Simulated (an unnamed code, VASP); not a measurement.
# One calculation of SnTe, two programs

```
Sn Te
1.0
     3.59481    0.00000    0.00000
     0.00000    3.59481    0.00000
     0.00000    0.00000    5.05234
Sn Te
1 1
Cartesian
  1.7974 1.7974 2.5262
  0.0000 0.0000 0.0000
```

Change from the starting cell: species swapped into the FeNi type (P4/mmm, No. 123).

Alike in both runs: task relaxation of cell and atoms; functional PBE; k mesh 16 × 16 × 12; occupations gaussian, width 0.1 eV; no spin polarisation.

|  | VASP | unnamed code |
| --- | --- | --- |
| version | VASP 6.6.1 | unnamed code |
| potentials or method | VASP PAW PBE potentials, release 64 (Sn_d, Te) | scalar-relativistic, plane waves, PAW |
| plane-wave cutoff (eV) | 600 | 420 |
| valence electrons in the cell | 20 | 30 |

|  | VASP | unnamed code | unnamed code less VASP |
| --- | --- | --- | --- |
| gap on the k mesh at the Fermi level, each at its own relaxed structure (eV) | none | none | - |
| relaxed volume (Å³/atom) | 29.40 | 29.42 | +0.019 |
| relaxed length of the cell vector where the two differ most in proportion (Å) | 3.886 | 3.888 | +0.0020 |

A gap of «none» marks a metal or a gap that the smearing closes. VASP's potentials hold 20 valence electrons a cell and the unnamed code's 30, so a difference there can come from the potentials and not from the codes.

Neither program's run includes spin-orbit coupling.

Time and hardware:

- unnamed code: 192 s of wall time on 1 thread of an Arm Neoverse V1, started by `dft run input.yaml --threads 1 --pin off --max-ram 2560MiB --backend cpu --events-out ev --progress --plain --runs-dir out`.

Each run was timed once on a shared host, so it is rough. The unnamed code's time covers its whole relaxation, of 8 steps. The unnamed code was a development build. These times show the scale of the cost.
